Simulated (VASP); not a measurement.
Input of a VASP 6.6.1 run:

The input INCAR:

```
SYSTEM = SiO2
PREC = Accurate
ENCUT = 520
EDIFF = 1E-6
ISMEAR = 0
SIGMA = 0.02
LREAL = .FALSE.
LASPH = .TRUE.
NELM = 100
ALGO = Normal
ISIF = 2
LWAVE = .FALSE.
LCHARG = .FALSE.
GGA = PS
NBANDS = 25
```

Contents of KPOINTS:

```
Automatic mesh
0
G
  2 2 2
  0 0 0
```

The input POSCAR:

```
SiO2
1.0
   -2.3885848797      2.4146137571      3.7697606263
    2.3704856368     -2.3478870885      3.7159729780
    2.4211115729      2.3804137817     -3.7274496093
Si O
2 4
Direct
   -0.0307515946     -0.0022305666     -0.0007496808
    0.7266070421      0.2897720004      0.5390523173
    0.9500067252      0.6383290985      0.8484468233
    0.3664321211      0.2330867362      0.3625046623
    0.7375185214      0.1218099156      0.1393711296
    0.8822663358      0.0196771364      0.6449320950
```

Potentials or basis: VASP PAW PBE potentials, release 64 (Si, O).

The run is started by

```bash
$ cat potpaw_PBE.64/Si/POTCAR potpaw_PBE.64/O/POTCAR > POTCAR
$ mpirun -np 1 vasp_std > vasp.out
```

Question: Estimate the band gap on the k mesh.

Answer: 5.60 eV, direct.

Question: What does it give for the largest force?

Answer: 8.315 eV/Å.

Question: Predict the pressure.

Answer: 9.6 GPa.

Forces on the atoms (eV/Å):
```
Si   4.050 -0.756  4.458
Si  -8.060  2.037 -0.154
O   -0.401  3.009 -0.032
O    1.264 -4.190 -3.784
O    1.596  0.286 -0.246
O    1.551 -0.386 -0.241
```

Caveat: the k points lie up to 0.92 Å⁻¹ apart; the PAW data sets were made with another functional, which shifts forces and pressure a little. PBEsol gaps usually lie below the measured ones, often by a third to a half.

The PBEsol single point behind this (6 atoms in its input) took 19 s of wall time on one MPI rank of Intel Xeon Platinum 8488C (Sapphire Rapids). The host was shared with other jobs, which can slow a run.
